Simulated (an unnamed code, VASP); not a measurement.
## Two plane-wave programs on InGa5As6

File INCAR:

```
SYSTEM = InGa5As6
PREC = Accurate
ENCUT = 600
EDIFF = 1E-7
ISMEAR = 0
SIGMA = 0.1
LREAL = .FALSE.
LASPH = .TRUE.
NELM = 60
ALGO = Normal
ISIF = 3
LWAVE = .FALSE.
LCHARG = .FALSE.
GGA = PE
IBRION = 2
NSW = 90
EDIFFG = -0.04
```

The input KPOINTS:

```
Automatic mesh
0
G
  4 4 1
  0 0 0
```

Contents of POSCAR:

```
InGa5As6
1.0
    3.9500081000      0.0000000000      0.0000000000
    0.0000000000      3.9500081000      0.0000000000
    0.0000000000      0.0000000000     16.7584650800
In Ga As
1 5 6
Direct
    0.0000000000      0.0000000000      0.0000000000
    0.5000000000      0.5000000000      0.1666666700
    0.0000000000      0.0000000000      0.3333333300
    0.5000000000      0.5000000000      0.5000000000
    0.0000000000      0.0000000000      0.6666666700
    0.5000000000      0.5000000000      0.8333333300
    0.5000000000      0.0000000000      0.0833333300
    0.0000000000      0.5000000000      0.2500000000
    0.5000000000      0.0000000000      0.4166666700
    0.0000000000      0.5000000000      0.5833333300
    0.5000000000      0.0000000000      0.7500000000
    0.0000000000      0.5000000000      0.9166666700
```

Input for the unnamed code:

```yaml
crystal:
  lattice:
    - [3.9500081, 0.0, 0.0]
    - [0.0, 3.9500081, 0.0]
    - [0.0, 0.0, 16.75846508]
  atoms:
    - { symbol: In, position: [0.0, 0.0, 0.0] }
    - { symbol: Ga, position: [0.5, 0.5, 0.16666667] }
    - { symbol: Ga, position: [0.0, 0.0, 0.33333333] }
    - { symbol: Ga, position: [0.5, 0.5, 0.5] }
    - { symbol: Ga, position: [0.0, 0.0, 0.66666667] }
    - { symbol: Ga, position: [0.5, 0.5, 0.83333333] }
    - { symbol: As, position: [0.5, 0.0, 0.08333333] }
    - { symbol: As, position: [0.0, 0.5, 0.25] }
    - { symbol: As, position: [0.5, 0.0, 0.41666667] }
    - { symbol: As, position: [0.0, 0.5, 0.58333333] }
    - { symbol: As, position: [0.5, 0.0, 0.75] }
    - { symbol: As, position: [0.0, 0.5, 0.91666667] }
basis:
  ecutwfc: 420
kpoints:
  mp_grid: { grid: [4, 4, 1] }
hamiltonian:
  xc: pbe
scf:
  occupations: { method: gaussian, width: 0.1 }
  lower_state_search: "off"
output:
  forces: true
  stress: true
  eigenvalues: true
relax:
  adjacent_minimum: "off"
  f_tol: 0.04
  max_steps: 70
  cell: { stress_tol: 0.4 }
```

Alike in both runs: task relaxation of cell and atoms; functional PBE; k mesh 4 × 4 × 1; occupations gaussian, width 0.1 eV; no spin polarisation.

|  | VASP | unnamed code |
| --- | --- | --- |
| version | VASP 6.6.1 | unnamed code |
| potentials or method | VASP PAW PBE potentials, release 64 (In_d, Ga_d, As) | scalar-relativistic, plane waves, PAW |
| plane-wave cutoff (eV) | 600 | 420 |
| valence electrons in the cell | 108 | 168 |

|  | VASP | unnamed code | unnamed code less VASP |
| --- | --- | --- | --- |
| relaxed volume (Å³/atom) | 24.85 | 24.86 | +0.014 |
| relaxed length of the cell vector where the two differ most in proportion (Å) | 17.328 | 17.335 | +0.0062 |

VASP's potentials hold 108 valence electrons a cell and the unnamed code's 168, so a difference there can come from the potentials and not from the codes.

Run times:

- unnamed code: 144 s of wall time on 1 thread of an Intel Xeon at 2.5 GHz (Skylake/Cascade Lake), started by `dft run input.yaml --threads 1 --pin off --max-ram 2560MiB --backend cpu --events-out ev --progress --plain --runs-dir out`.

Each run was timed once on a host shared with other jobs, which can slow it. The unnamed code's time covers its whole relaxation, of 5 steps. The unnamed code was a development build. These times show the scale of the cost.
